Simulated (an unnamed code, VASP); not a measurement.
## One calculation of BN, two programs

File INCAR:

```
SYSTEM = BN
PREC = Accurate
ENCUT = 520
EDIFF = 1E-6
ISMEAR = 0
SIGMA = 0.05
LREAL = .False.
LASPH = .True.
NELM = 80
ALGO = Normal
ISIF = 2
LWAVE = .False.
LCHARG = .False.
GGA = CA
NBANDS = 16
```

The input KPOINTS:

```
Automatic mesh
0
Gamma
  12 12 4
  0 0 0
```

POSCAR

```
BN
1.0
    2.4450604738      0.0000000000      0.0000000000
   -1.2225302369      2.1174844841      0.0000000000
    0.0000000000      0.0000000000      6.0818434226
B N
2 2
Direct
    0.3333333333      0.6666666667      0.2500000000
    0.6666666667      0.3333333333      0.7500000000
    0.3333333333      0.6666666667      0.7500000000
    0.6666666667      0.3333333333      0.2500000000
```

Input for the unnamed code:

```yaml
crystal:
  lattice:
    - [2.4450604738, 0.0, 0.0]
    - [-1.2225302369, 2.1174844841, 0.0]
    - [0.0, 0.0, 6.0818434226]
  atoms:
    - { symbol: B, position: [0.3333333333, 0.6666666667, 0.25] }
    - { symbol: B, position: [0.6666666667, 0.3333333333, 0.75] }
    - { symbol: "N", position: [0.3333333333, 0.6666666667, 0.75] }
    - { symbol: "N", position: [0.6666666667, 0.3333333333, 0.25] }
basis:
  ecutwfc: 520.0
kpoints:
  mp_grid: { grid: [12, 12, 4] }
hamiltonian:
  xc: lda
  pseudopotentials: { kind: paw, paw: { folder: soft_1 } }
scf:
  occupations: { method: gaussian, width: 0.05 }
output:
  forces: true
  stress: true
  eigenvalues: true
```

Alike in both runs: task single point; functional LDA; k mesh 12 × 12 × 4; occupations gaussian, width 0.05 eV; no spin polarisation.

|  | VASP | unnamed code |
| --- | --- | --- |
| version | VASP 6.6.1 | unnamed code |
| potentials or method | VASP PAW LDA potentials, release 64 (B, N), cutoff 520 eV | scalar-relativistic, plane waves, PAW |
| valence electrons in the cell | 16 | 16 |

|  | VASP | unnamed code | unnamed code less VASP |
| --- | --- | --- | --- |
| gap on the k mesh at the Fermi level (eV) | 3.99 | 4.01 | +0.013 |
| least direct gap on the mesh (eV) | 4.36 | 4.38 | +0.013 |
| pressure (GPa) | 17.2 | 16.5 | -0.68 |
| traceless stress, the component that is largest in VASP (GPa) | -14.38 | -13.48 | +0.896 |

LDA's correlation is that of Perdew and Zunger in VASP and of Perdew and Wang (1992) in the unnamed code.

Run times:

|  | unnamed code | VASP |
| --- | --- | --- |
| wall time | 1.1 s | not given |
| run on | 1 thread | 1 core |
| processor | Intel Xeon 6975P-C (Granite Rapids) | Intel Xeon 6975P-C (Granite Rapids) |
| launch command | `dft run input.yaml --threads 1 --pin off --max-ram 2048MiB --backend cpu --events-out ev --progress --plain --runs-dir out` | `mpirun -np 1 vasp_std > vasp.out` |

Each time is that of a single run on a host shared with other jobs, which can slow it. A run may also have computed things that aren't shown. The unnamed code was a development build.
